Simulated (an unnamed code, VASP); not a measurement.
**NaTl: VASP beside the unnamed code**

```
Na Tl
1.0
     0.00000    3.81001    3.73530
     3.81001    0.00000    3.73530
     3.81001    3.81001    0.00000
Na Tl
2 2
Direct
  0.50000 0.50000 0.50000
  0.75000 0.75000 0.75000
  0.00000 0.00000 0.00000
  0.25000 0.25000 0.25000
```

Change from the starting cell: equal xx and yy strain of +2 %.

Alike in both runs: task single point; functional PBEsol; k mesh 10 × 10 × 10; occupations fermi-dirac, width 0.05 eV; no spin polarisation.

```csv
,VASP,unnamed code
version,VASP 6.6.1,unnamed code
potentials or method,"VASP PAW PBE potentials, release 64 (Na_pv, Tl_d), cutoff 520 eV","all-electron LAPW, scalar-relativistic"
```

```tsv
	VASP	unnamed code	unnamed code less VASP
pressure (GPa)	-0.7	-0.7	+0.02
traceless stress, the component that is largest in VASP (GPa)	0.06	0.06	+0.001
```

VASP's potentials were made for PBE, not for PBEsol. The unnamed code ran all-electron here, and VASP with PAW potentials.

Neither program's run includes spin-orbit coupling.

Run times:

|  | VASP | unnamed code |
| --- | --- | --- |
| wall time | not given | 50 s |
| run on | 1 core | 1 thread |
| processor | AMD EPYC 9R45 (Zen 5) | Intel Xeon 6975P-C (Granite Rapids) |
| launch command | `mpirun -np 1 vasp_std > vasp.out` | `dft run input.yaml --threads 1 --pin off --max-ram 4096MiB --backend cpu --events-out ev --progress --plain --runs-dir out` |

Each time is that of a single run on a host shared with other jobs, which can slow it. A time includes anything else that the run computed. The unnamed code was a development build. These times show the scale of the cost.
